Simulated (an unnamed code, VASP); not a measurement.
**Bi2Te3 in VASP and in the unnamed code**

The input INCAR:

```
  ALGO = Normal
  EDIFF = 1E-6
  ENCUT = 500
  GGA = PS
  GGA_COMPAT = F
  ISIF = 2
  ISMEAR = 0
  KPAR = 8
  LASPH = T
  LCHARG = F
  LREAL = F
  LWAVE = F
  NBANDS = 32
  NELM = 120
  PREC = Accurate
  SIGMA = 0.01
```

Contents of KPOINTS:

```
k-points
0
Gamma
  9 9 9
```

The input POSCAR:

```
Bi2Te3
1.0
    2.1911535749      1.2650631063     10.0979874700
   -2.1911535749      1.2650631063     10.0979874700
    0.0000000000     -2.5301262126     10.0979874700
Bi Te
2 3
Direct
    0.3998739474      0.3998739474      0.3998739474
    0.6001260526      0.6001260526      0.6001260526
    0.0000000000      0.0000000000      0.0000000000
    0.2099472617      0.2099472617      0.2099472617
    0.7900527383      0.7900527383      0.7900527383
```

Input for the unnamed code:

```yaml
crystal:
  lattice:
    - [2.1911535741, 1.2650631058, 10.0979873916]
    - [-2.1911535741, 1.2650631058, 10.0979873916]
    - [0.0, -2.5301262117, 10.0979873916]
  atoms:
    - { symbol: Bi, position: [0.3998739479, 0.3998739479, 0.3998739479] }
    - { symbol: Bi, position: [0.6001260521, 0.6001260521, 0.6001260521] }
    - { symbol: Te, position: [0.0, 0.0, 0.0] }
    - { symbol: Te, position: [0.2099472603, 0.2099472603, 0.2099472603] }
    - { symbol: Te, position: [0.7900527397, 0.7900527397, 0.7900527397] }
basis:
  ecutwfc: 420
kpoints:
  mp_grid: { grid: [9, 9, 9] }
  band_path: { path: [VBM, CBM], npoints: 2 }
hamiltonian:
  xc: pbesol
scf:
  occupations: { method: gaussian, width: 0.01 }
output:
  forces: true
  stress: true
  eigenvalues: true
```

Alike in both runs: task single point; functional PBEsol; k mesh 9 × 9 × 9; occupations gaussian, width 0.01 eV; no spin polarisation.

|  | VASP | unnamed code |
| --- | --- | --- |
| version | VASP 6.6.1 | unnamed code |
| potentials or method | VASP PAW PBE potentials, release 64 (Bi_d, Te) | scalar-relativistic, plane waves, PAW |
| plane-wave cutoff (eV) | 500 | 420 |
| valence electrons in the cell | 48 | 78 |

The unnamed code gave:

| Property | Result |
| --- | --- |
| gap on the k mesh at the Fermi level (eV) | 0.21 |
| least direct gap on the mesh (eV) | 0.21 |
| pressure (GPa) | 0.0 |
| rms of the force components (eV/Å) | 0.001 |

Question: Estimate VASP's values.

Answer: gap on the k mesh at the Fermi level (eV): 0.20; least direct gap on the mesh (eV): 0.20; pressure (GPa): 0.0; rms of the force components (eV/Å): 0.008.

VASP's potentials were made for PBE, not for PBEsol. Atom by atom the forces differ by 0.007 eV/Å (rms over components). The functional is the same, so the differences come from potentials, cutoffs and numerics. VASP's potentials hold 48 valence electrons a cell and the unnamed code's 78, so a difference there can come from the potentials and not from the codes.

Neither program's run includes spin-orbit coupling.

Time and hardware:

- unnamed code: 24 s of wall time on 4 threads of an Arm Neoverse V1, started by `dft run input.yaml --threads 4 --pin off --max-ram 10240MiB --backend cpu --events-out ev --progress --plain --runs-dir out`.

Each time is that of a single run on a shared host, so it is rough. A time includes anything else that the run computed. The unnamed code was a development build. These times show the scale of the cost.
